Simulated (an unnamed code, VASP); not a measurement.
## ZnF2: VASP beside the unnamed code

The input POSCAR:

```
ZnF2
1.0
    4.7499357421      0.0000000000      0.0000000000
    0.0000000000      4.7499357421      0.0000000000
    0.0000000000      0.0000000000      3.1577466739
Zn F
2 4
Direct
    0.0000000000      0.0000000000      0.0000000000
    0.5000000000      0.5000000000      0.5000000000
    0.3031901719      0.3031901719      0.0000000000
    0.1968098281      0.8031901719      0.5000000000
    0.8031901719      0.1968098281      0.5000000000
    0.6968098281      0.6968098281      0.0000000000
```

File INCAR.step1:

```
SYSTEM = ZnF2
  ALGO = Normal
  EDIFF = 1E-5
  ENCUT = 660
  GGA = PE
  GGA_COMPAT = .False.
  ISMEAR = 0
  LASPH = .True.
  LCHARG = .False.
  LREAL = .False.
  LWAVE = .True.
  NBANDS = 35
  NELM = 120
  PREC = Accurate
  SIGMA = 0.01
```

INCAR.step2

```
SYSTEM = ZnF2
  ALGO = Normal
  EDIFF = 1E-6
  ENCUT = 660
  GGA_COMPAT = .False.
  ISIF = 2
  ISMEAR = 0
  ISTART = 1
  LASPH = .True.
  LCHARG = .False.
  LMIXTAU = .True.
  LREAL = .False.
  LWAVE = .False.
  METAGGA = R2SCAN
  NBANDS = 35
  NELM = 120
  PREC = Accurate
  SIGMA = 0.01
```

Contents of KPOINTS:

```
k-points
0
Gamma
  4 4 6
  0 0 0
```

Input for the unnamed code:

```yaml
crystal:
  lattice:
    - [4.7499357421, 0.0, 0.0]
    - [0.0, 4.7499357421, 0.0]
    - [0.0, 0.0, 3.1577466739]
  atoms:
    - { symbol: Zn, position: [0.0, 0.0, 0.0] }
    - { symbol: Zn, position: [0.5, 0.5, 0.5] }
    - { symbol: F, position: [0.3031901719, 0.3031901719, 0.0] }
    - { symbol: F, position: [0.1968098281, 0.8031901719, 0.5] }
    - { symbol: F, position: [0.8031901719, 0.1968098281, 0.5] }
    - { symbol: F, position: [0.6968098281, 0.6968098281, 0.0] }
kpoints:
  mp_grid: { grid: [4, 4, 6] }
hamiltonian:
  xc: r2scan
scf:
  occupations: { method: fixed }
  n_extra_bands: 5
output:
  forces: true
  stress: true
  eigenvalues: true
```

Alike in both runs: task single point; functional r2SCAN; k mesh 4 × 4 × 6; no spin polarisation.

|  | VASP | unnamed code |
| --- | --- | --- |
| version | VASP 6.6.1 | unnamed code |
| potentials or method | VASP PAW PBE potentials, release 64 (Zn, F) | plane waves, PAW |
| plane-wave cutoff (eV) | 660 | 500 |
| occupations | gaussian, width 0.01 eV | fixed |
| valence electrons in the cell | 52 | 52 |

```tsv
	VASP	unnamed code	unnamed code less VASP
gap on the k mesh at the Fermi level (eV)	4.17	4.22	+0.056
pressure (GPa)	-3.1	-3.4	-0.28
traceless stress, the component that is largest in VASP (GPa)	-0.35	-0.44	-0.090
rms of the force components (eV/Å)	0.015	0.022	+0.0068
```

VASP's potentials were made for PBE, not for r2SCAN. Atom by atom the forces differ by 0.007 eV/Å (rms over components).

How long it took:

- unnamed code: 3.9 s of wall time on 2 threads of an Arm Neoverse V2, started by `dft run input.yaml --threads 2 --pin off --max-ram 3686MiB --backend cpu --events-out ev --progress --plain --runs-dir out`.

Each time is that of a single run on a host shared with other jobs, which can slow it. A run may also have computed things that aren't shown. The unnamed code was a development build.
